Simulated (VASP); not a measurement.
# NaCl (Fm-3m) in VASP: a series of runs

Runs on NaCl. Level: PBEsol+D3(BJ). Tasks: single point, relaxation of cell and atoms.

Program: VASP 6.6.1. These are calculated values, not measurements. Logs are shortened: lines on timing, memory, paths and dates and some standing lists are left out, and cuts for length are marked.

### 1 The cell of the first run

The structure is cubic, space group Fm-3m (No. 225). The conventional cell has a = 4.821 Å, b = 4.821 Å, c = 4.821 Å, α = 90.00°, β = 90.00°, γ = 90.00°. Within 3.2 Å of Na (site symmetry m-3m) lie 6 Cl at 2.41 Å. Cl (site symmetry m-3m) has 6 Na at 2.41 Å within 3.2 Å.

### 2 Single point, PBEsol+D3(BJ)

File INCAR:

```
PREC = Accurate
ENCUT = 500
EDIFF = 1E-6
ISMEAR = 0
SIGMA = 0.02
LREAL = False
LASPH = True
NELM = 120
ALGO = Normal
ISIF = 2
LWAVE = False
LCHARG = True
GGA = PS
IVDW = 12
LELF = True
LVHAR = True
NBANDS = 14
GGA_COMPAT = False
```

File KPOINTS:

```
regular mesh
0
Gamma
  8 8 8
```

File POSCAR:

```
NaCl
1.0
    0.0000000000      2.4106486504      2.4106486504
    2.4106486504      0.0000000000      2.4106486504
    2.4106486504      2.4106486504      0.0000000000
Na Cl
1 1
Direct
    0.0000000000      0.0000000000      0.0000000000
    0.5000000000      0.5000000000      0.5000000000
```

Potentials or basis: VASP PAW PBE potentials, release 64 (Na_pv, Cl).

Launch:

```console
cat potpaw_PBE.64/Na_pv/POTCAR potpaw_PBE.64/Cl/POTCAR > POTCAR
mpirun -np 1 vasp_std > vasp.out
```

OUTCAR:

```text
PREC = Accurate
   ENCUT = 500
   EDIFF = 1E-6
   ISMEAR = 0
   LREAL = False
   LASPH = True
   NELM = 120
   ISIF = 2
   GGA = PS
   IVDW = 12
 IVDW          = 12

 ion  position               nearest neighbor table
   1  0.000  0.000  0.000-   2 2.41   2 2.41   2 2.41   2 2.41   2 2.41   2 2.41
   2  0.500  0.500  0.500-   1 2.41   1 2.41   1 2.41   1 2.41   1 2.41   1 2.41

  LATTYP: Found a face centered cubic cell.
 ALAT       =     4.8212973008

  Lattice vectors:

 A1 = (   0.0000000000,   2.4106486504,   2.4106486504)
 A2 = (   2.4106486504,   0.0000000000,   2.4106486504)
 A3 = (   2.4106486504,   2.4106486504,   0.0000000000)

Analysis of symmetry for initial positions (statically):
=====================================================================
 Subroutine PRICEL returns:
 Original cell was already a primitive cell.

 Routine SETGRP: Setting up the symmetry group for a
 face centered cubic supercell.

 Subroutine GETGRP returns: Found 48 space group operations
 (whereof 48 operations were pure point group operations)
 out of a pool of 48 trial point group operations.

The static configuration has the point symmetry O_h .

Analysis of symmetry for dynamics (positions and initial velocities):
=====================================================================
 Subroutine PRICEL returns:
 Original cell was already a primitive cell.

 Routine SETGRP: Setting up the symmetry group for a
 face centered cubic supercell.

 Subroutine GETGRP returns: Found 48 space group operations
 (whereof 48 operations were pure point group operations)
 out of a pool of 48 trial point group operations.

The dynamic configuration has the point symmetry O_h .

 Subroutine INISYM returns: Found 48 space group operations
 (whereof 48 operations are pure point group operations),
 and found     1 'primitive' translations

----------------------------------------------------------------------------------------

                                     Primitive cell

  volume of cell :      28.0177

  direct lattice vectors                    reciprocal lattice vectors
     0.000000000  2.410648650  2.410648650    -0.207413055  0.207413055  0.207413055
     2.410648650  0.000000000  2.410648650     0.207413055 -0.207413055  0.207413055
     2.410648650  2.410648650  0.000000000     0.207413055  0.207413055 -0.207413055

  length of vectors
     3.409172016  3.409172016  3.409172016     0.359249949  0.359249949  0.359249949

  position of ions in fractional coordinates (direct lattice)
     0.000000000  0.000000000  0.000000000
     0.500000000  0.500000000  0.500000000

  ion indices of the primitive-cell ions
   primitive index   ion index
                 1           1
                 2           2

----------------------------------------------------------------------------------------

 KPOINTS: regular mesh

Automatic generation of k-mesh.
 Grid dimensions read from file:
 generate k-points for:    8    8    8

 Generating k-lattice:

  Cartesian coordinates                     Fractional coordinates (reciprocal lattice)
    -0.025926632  0.025926632  0.025926632     0.125000000  0.000000000  0.000000000
     0.025926632 -0.025926632  0.025926632     0.000000000  0.125000000  0.000000000
     0.025926632  0.025926632 -0.025926632     0.000000000  0.000000000  0.125000000

  Length of vectors
     0.044906244  0.044906244  0.044906244

  Shift w.r.t. Gamma in fractional coordinates (k-lattice)
     0.000000000  0.000000000  0.000000000

 Subroutine IBZKPT returns following result:
 ===========================================

 Found     29 irreducible k-points:

 Following reciprocal coordinates:
            Coordinates               Weight
  0.000000  0.000000  0.000000      1.000000
  0.125000  0.000000  0.000000      8.000000
  0.250000  0.000000  0.000000      8.000000
  0.375000  0.000000  0.000000      8.000000
  0.500000  0.000000  0.000000      4.000000
  0.125000  0.125000  0.000000      6.000000
[... 16 lines left out ...]
  0.500000  0.250000  0.125000     48.000000
 -0.375000  0.250000  0.125000     24.000000
 [... further k-points ...]
   k-points           NKPTS =     29   k-points in BZ     NKDIM =     29   number of bands    NBANDS=     14
   number of dos      NEDOS =    301   number of ions     NIONS =      2
   total plane-waves  NPLWV =  21952
   dimension x,y,z NGX =    28 NGY =   28 NGZ =   28
   dimension x,y,z NGXF=    56 NGYF=   56 NGZF=   56
   ions per type =               1   1
   NGX,Y,Z   is equivalent  to a cutoff of  13.65, 13.65, 13.65 a.u.
   NGXF,Y,Z  is equivalent  to a cutoff of  27.31, 27.31, 27.31 a.u.
 SYSTEM =  unknown system
   PREC   = accura    normal or accurate (medium, high low for compatibility)
   ISTART =      0    job   : 0-new  1-cont  2-samecut
   ICHARG =      2    charge: 1-file 2-atom 10-const
   ISPIN  =      1    spin polarized calculation?
   LNONCOLLINEAR =      F non collinear calculations
   LSORBIT =      F    spin-orbit coupling
   LASPH  =      T    aspherical Exc in radial PAW
   ENCUT  =  500.0 eV  36.75 Ry    6.06 a.u.   6.22  6.22  6.22*2*pi/ulx,y,z
   NELM   =    120;   NELMIN=  2; NELMDL= -5     # of ELM steps
   EDIFF  = 0.1E-05   stopping-criterion for ELM
   LREAL  =      F    real-space projection
   EDIFFG = 0.1E-04   stopping-criterion for IOM
   NSW    =      0    number of steps for IOM
   IBRION =     -1    ionic relax: 0-MD 1-quasi-New 2-CG
   NFREE  =      0    steps in history (QN), initial steepest desc. (CG)
   ISIF   =      2    stress and relaxation
   ISYM   =      2    0-nonsym 1-usesym 2-fastsym
   POTIM  = 0.5000    time-step for ionic-motion
   TEBEG  =    0.0;   TEEND  =   0.0 temperature during run
   PSTRESS=    0.0 pullay stress
   NELECT =      14.0000    total number of electrons
   NUPDOWN=      -1.0000    fix difference up-down
   EMIN   =  10.00;   EMAX   =-10.00  energy-range for DOS
   EFERMI =   0.00;   METHOD = LEGACY
   ISMEAR =     0;   SIGMA  =   0.02  broadening in eV -4-tet -1-fermi 0-gaus
   EFERMI_NEDOS =   21; number of points for ismear=-14 and -15
   IALGO  =     38    algorithm
   IMIX   =      4    mixing-type and parameters
     AMIX     =   0.40;   BMIX     =  1.00
     AMIX_MAG =   1.60;   BMIX_MAG =  1.00
  volume/ion in A,a.u.               =      14.01        94.54
  Fermi-wavevector in a.u.,A,eV,Ry     =   1.299093  2.454930 22.961774  1.687643
  Thomas-Fermi vector in A             =   2.430379
   LORBIT       =      0    0 simple, 1 ext, 2 COOP (PROOUT), +10 PAW based schemes
   GGA     = PS    functional components
   LHFCALC =     F    Hartree Fock is set to
   AEXX    =    0.0000 exact exchange contribution
   IVDW    =    12    specifies the selected vdW correction
   LEPSILON=     F    determine dielectric tensor
   LRPA    =     F    only Hartree local field effects (RPA)
 non-spin polarized calculation
 Gauss-broadening in eV      SIGMA  =   0.02
  energy-cutoff  :      500.00
  volume of cell :       28.02
 maximum number of plane-waves:       725
 NGX is ok and might be reduce to    28

 number of electron      13.9999997 magnetization

 Free energy of the ion-electron system (eV)
  ---------------------------------------------------
  ext. energy  EPLUGINS =         0.00000000
  ---------------------------------------------------
  free energy    TOTEN  =        -5.88515952 eV

  energy without entropy =       -5.88515952  energy(sigma->0) =       -5.88515952

 E-fermi :   3.2056     XC(G=0): -10.5781

 val. band max:        3.0225106503   @ k =   0.0000   0.0000   0.0000
 cond. band min:       9.8459880755   @ k =   0.5000   0.5000   0.0000
 fundamental gap:      6.8234774252
 Fermi energy:         3.2056383588

 k-point     1 :       0.0000    0.0000    0.0000
  band No.  band energies     occupation
      1     -17.3467      2.00000
      2     -17.3467      2.00000
      3     -17.3467      2.00000
      4     -11.3435      2.00000
      5       3.0225      2.00000
      6       3.0225      2.00000
      7       3.0225      2.00000
      8      10.4696      0.00000
      9      14.0256      0.00000
     10      14.0256      0.00000
     11      14.0256      0.00000
     12      17.0279      0.00000
     13      17.0279      0.00000
     14      19.1493      0.00000

 k-point     2 :       0.1250    0.0000    0.0000
  band No.  band energies     occupation
      1     -17.3876      2.00000
      2     -17.3484      2.00000
      3     -17.3484      2.00000
      4     -11.1718      2.00000
      5       2.2838      2.00000
      6       2.9065      2.00000
      7       2.9065      2.00000
      8      11.1058      0.00000
      9      13.5876      0.00000
     10      14.3667      0.00000
     11      14.3667      0.00000
     12      16.9445      0.00000
     13      16.9445      0.00000
     14      20.6117      0.00000

 k-point     3 :       0.2500    0.0000    0.0000
  band No.  band energies     occupation
      1     -17.4810      2.00000
      2     -17.3524      2.00000
      3     -17.3524      2.00000
      4     -10.7344      2.00000
      5       0.8159      2.00000
      6       2.6442      2.00000
      7       2.6442      2.00000
      8      11.2987      0.00000
      9      14.4402      0.00000
     10      14.8560      0.00000
     11      14.8560      0.00000
     12      17.4166      0.00000
     13      17.4166      0.00000
     14      22.1974      0.00000
[... 324 lines left out ...]
 k-point    23 :       0.5000    0.2500    0.1250
  band No.  band energies     occupation
      1     -17.5289      2.00000
      2     -17.3998      2.00000
      3     -17.3688      2.00000
      4     -10.1384      2.00000
      5      -0.1444      2.00000
      6       1.4685      2.00000
      7       2.1373      2.00000
      8      12.1257      0.00000
      9      13.7342      0.00000
     10      14.6274      0.00000
     11      16.4513      0.00000
     12      18.6183      0.00000
     13      22.2452      0.00000
     14      22.7395      0.00000

 k-point    24 :      -0.3750    0.2500    0.1250
  band No.  band energies     occupation
      1     -17.5447      2.00000
      2     -17.4029      2.00000
      3     -17.3746      2.00000
      4      -9.9889      2.00000
      5      -0.4201      2.00000
      6       1.2951      2.00000
      7       2.0279      2.00000
      8      12.1410      0.00000
      9      13.5211      0.00000
     10      15.6927      0.00000
     11      16.2038      0.00000
     12      19.5751      0.00000
     13      22.0814      0.00000
     14      22.8769      0.00000

 [... further k-points ...]

------------------------ aborting loop because EDIFF is reached ----------------------------------------

 Edisp (eV)   -0.62228

 E8    (eV) :    -0.4009

  FORCE on cell =-STRESS in cart. coord.  units (eV):
  Direction    XX          YY          ZZ          XY          YZ          ZX
  --------------------------------------------------------------------------------------
  -------------------------------------------------------------------------------------
  Total       5.33380     5.33380     5.33380     0.00000     0.00000    -0.00000
  in kB     305.01119   305.01119   305.01119     0.00000     0.00000    -0.00000
  external pressure =      305.01 kB  Pullay stress =        0.00 kB

 VOLUME and BASIS-vectors are now :
 -----------------------------------------------------------------------------
  energy-cutoff  :      500.00
  volume of cell :       28.02
      direct lattice vectors                 reciprocal lattice vectors
     0.000000000  2.410648650  2.410648650    -0.207413055  0.207413055  0.207413055
     2.410648650  0.000000000  2.410648650     0.207413055 -0.207413055  0.207413055
     2.410648650  2.410648650  0.000000000     0.207413055  0.207413055 -0.207413055

 POSITION                                       TOTAL-FORCE (eV/Angst)
 -----------------------------------------------------------------------------------
      0.00000      0.00000      0.00000        -0.000000     -0.000000     -0.000000
      2.41065      2.41065      2.41065         0.000000      0.000000      0.000000
 -----------------------------------------------------------------------------------
    total drift:                                0.000000      0.000000      0.000000

  FREE ENERGIE OF THE ION-ELECTRON SYSTEM (eV)
  ---------------------------------------------------
  free  energy   TOTEN  =        -6.5074434307 eV

  energy  without entropy=       -6.5074434307  energy(sigma->0) =       -6.50744343
```

Run time: 7.1 s. Hardware: 1 thread of Intel Xeon 8481C, shared host; peak memory 0.16 GiB.

What came out:

```yaml
Free_energy: -6.5074 eV
Pressure: 30.5 GPa
Band_gap_on_the_k_mesh: 6.82 eV (least direct gap 7.45 eV)
Dispersion_energy_per_atom: -0.311 eV
```

Caveat: the cell stands under pressure; the PAW data sets were made with another functional, which shifts forces and pressure a little.

### 3 Relaxation of cell and atoms, PBEsol+D3(BJ), target pressure 30 GPa, at which the enthalpy is minimised

File INCAR:

```
PREC = Accurate
ENCUT = 500
EDIFF = 1E-7
ISMEAR = 0
SIGMA = 0.02
LREAL = F
LASPH = T
NELM = 120
ALGO = Normal
ISIF = 3
LWAVE = F
LCHARG = F
GGA = PS
IVDW = 12
IBRION = 2
NSW = 100
EDIFFG = -0.002
PSTRESS = 300.0
GGA_COMPAT = F
NELMIN = 4
```

File KPOINTS:

```
Automatic mesh
0
Gamma
  8 8 8
```

POSCAR is that of step 2.

Potentials or basis: VASP PAW PBE potentials, release 64 (Na_pv, Cl).

Launch:

```console
cat potpaw_PBE.64/Na_pv/POTCAR potpaw_PBE.64/Cl/POTCAR > POTCAR
mpirun -np 1 vasp_std > vasp.out
```

It took 22 s on 1 thread of Intel Xeon 8481C, shared host; peak memory 0.16 GiB.

Results (log left out):

```
Free energy                                                : -6.5238 eV
Relaxed volume                                             : 14.05 Å³/atom
Relaxed cell                                               : a = 3.413 Å, b = 3.413 Å, c = 3.413 Å, α = 60.00°, β = 60.00°, γ = 60.00°
Space group after relaxing (to 0.1 Å)                      : Fm-3m (No. 225)
Energy change on relaxing (the run minimises the enthalpy) : -8.2 meV/atom
Ionic steps                                                : 3
Pressure after relaxing                                    : 30.0 GPa
Band gap on the k mesh                                     : 6.84 eV (least direct gap 7.42 eV)
Dispersion energy per atom                                 : -0.310 eV
```

The path:
```
step  energy change (eV)  largest force (eV/Å)  pressure (GPa)  volume (Å³)
   1              0.0000                0.0000           30.46        28.02
   2             -0.0306                0.0000           29.60        28.18
   3             -0.0164                0.0000           30.02        28.10
```

Final structure:
```cif
data_structure
_symmetry_space_group_name_H-M 'P 1'
_symmetry_Int_Tables_number 1
_cell_length_a 3.4127
_cell_length_b 3.4127
_cell_length_c 3.4127
_cell_angle_alpha 60.000
_cell_angle_beta 60.000
_cell_angle_gamma 60.000
_cell_volume 28.10
loop_
_atom_site_label
_atom_site_type_symbol
_atom_site_fract_x
_atom_site_fract_y
_atom_site_fract_z
_atom_site_occupancy
Na1 Na 0.00000 0.00000 0.00000 1
Cl1 Cl 0.50000 0.50000 0.50000 1
```

Levels at points of the mesh, in eV from the valence-band top:
```tsv
k point	band 4	band 5	band 6	band 7	band 8	band 9	band 10	band 11
(0.00, 0.00, 0.00)	-14.35	0.00	0.00	0.00	7.42	11.01	11.01	11.01
(0.50, 0.00, 0.00)	-13.05	-3.95	-0.71	-0.71	7.65	11.73	11.73	14.68
(0.50, 0.50, 0.00)	-13.08	-3.37	-1.23	-1.23	6.84	8.64	15.02	16.80
```

Caveat: the cell is relaxed towards a set pressure, so the run minimises the enthalpy, not the energy; the PAW data sets were made with another functional, which shifts forces and pressure a little. Zero-point motion and thermal expansion aren't in these numbers.

(Part 1 of 2 ends here.)
